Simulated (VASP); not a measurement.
## Cs7In2Sb2Cl24 (a cell with a defect): single point with PBEsol

System: Cs7In2Sb2Cl24 (a cell with a defect).

```
Cs In Sb Cl
1.0
    -7.83050   -7.83050    0.00000
     7.83050   -7.83050    0.00000
     0.00000    0.00000   10.88561
Cs In Sb Cl
7 2 2 24
Direct
  0.35231 0.73735 0.79037
  0.21735 0.29270 0.23936
  0.29243 0.72237 0.20348
  0.69397 0.23898 0.77533
  0.71495 0.76781 0.19734
  0.70983 0.24337 0.26366
  0.76280 0.72642 0.76394
  0.51288 0.45167 0.00740
  0.00898 0.98151 0.90943
  0.00369 0.53880 0.50724
  0.48379 0.01495 0.52148
  0.56638 0.49495 0.77836
  0.00178 0.63801 0.31709
  0.78658 0.55495 0.50070
  0.30608 0.47700 0.93596
  0.01182 0.74654 0.57880
  0.98953 0.17415 0.03218
  0.49709 0.49089 0.24312
  0.98713 0.43768 0.69196
  0.21347 0.51510 0.52666
  0.72792 0.48022 0.05640
  0.98892 0.33432 0.44151
  0.01835 0.74315 0.90261
  0.93354 0.01789 0.70024
  0.43949 0.08067 0.31217
  0.27736 0.98022 0.54922
  0.80934 0.98240 0.01975
  0.44505 0.21450 0.57255
  0.53325 0.70148 0.98623
  0.04291 0.98588 0.27560
  0.52617 0.97524 0.73679
  0.67735 0.06331 0.49034
  0.20986 0.97875 0.98374
  0.50587 0.80505 0.46369
  0.50084 0.23824 0.01938
```

* Program: VASP 6.6.1
* Task: single point
* Functional: PBEsol
* Potentials or basis: VASP PAW PBE potentials, release 64 (Cs_sv, In_d, Sb, Cl)
* Cutoff: 400 eV
* k mesh: 1 × 1 × 1
* Occupations: fermi-dirac, width 0.05 eV
* Spin: no spin polarisation
* Dipole correction: no
* Further INCAR settings: LREAL = Auto; ALGO = Normal; EDIFF = 1e-06; NBANDS = 156

| Quantity | Value |
| --- | --- |
| Pressure | 0.7 GPa |
| Largest force | 2.462 eV/Å |
| Band gap on the k mesh | zero (an odd number of electrons rules out a gap without spin polarisation) |

Forces in eV/Å, atoms in the order of the input:
```
Cs   0.638  0.718 -0.710
Cs  -0.195  0.097 -0.236
Cs   0.234 -0.021 -0.093
Cs  -0.399 -0.160  0.096
Cs  -0.382 -0.038  0.356
Cs   0.161 -0.393 -0.486
Cs   0.103  0.058  0.071
In   0.827 -1.088 -0.150
In  -0.113  0.849 -0.027
Sb   0.942 -0.128  0.584
Sb   1.435  1.995  0.136
Cl  -0.091  0.173 -0.092
Cl  -0.449 -0.018 -1.089
Cl   0.090  0.228 -0.114
Cl   0.216  0.207  0.564
Cl  -0.453  0.282  0.233
Cl   0.271 -0.613 -0.056
Cl   0.271  0.398 -0.170
Cl   0.311 -0.012  1.555
Cl  -0.300 -0.539 -0.419
Cl  -0.507 -0.132 -0.150
Cl  -0.196  0.344 -1.124
Cl   0.543 -0.662  0.260
Cl  -0.211 -0.181  0.690
Cl  -0.506  0.212 -0.181
Cl   0.012  0.562  0.109
Cl  -0.022  0.573 -0.307
Cl   0.772 -0.716  0.421
Cl   0.039 -0.192  0.747
Cl   0.054 -0.064 -0.077
Cl  -0.200 -0.021 -0.249
Cl  -1.818 -1.607 -0.105
Cl  -0.485 -0.288 -0.131
Cl  -0.066 -0.268  0.018
Cl  -0.527  0.445  0.126
```

Stress tensor (GPa, compression positive):
```
0.41 0.61 0.29
0.61 1.00 0.11
0.29 0.11 0.66
```

Levels at points of the mesh, in eV from the Fermi level:
```
           k point  band 131  band 132  band 133  band 134  band 135  band 136  band 137  band 138
(0.00, 0.00, 0.00)     -0.18     -0.16     -0.10     -0.04      1.24      1.58      3.38      3.92
```

Wall time 4.8 min on 1 thread of Intel(R) Xeon(R) Platinum 8259CL CPU @ 2.50GHz (Skylake/Cascade Lake), on a shared host, peak memory 0.75 GiB.

Caveat: the k points lie up to 0.58 Å⁻¹ apart, too coarse for converged energies and pressures of a metal; the PAW data sets were made with another functional, which shifts forces and pressure a little; spin-orbit coupling is left out, which moves the levels of the heavy elements; an odd number of electrons without spin polarisation forces a metal; a magnetic or distorted state may lie lower.
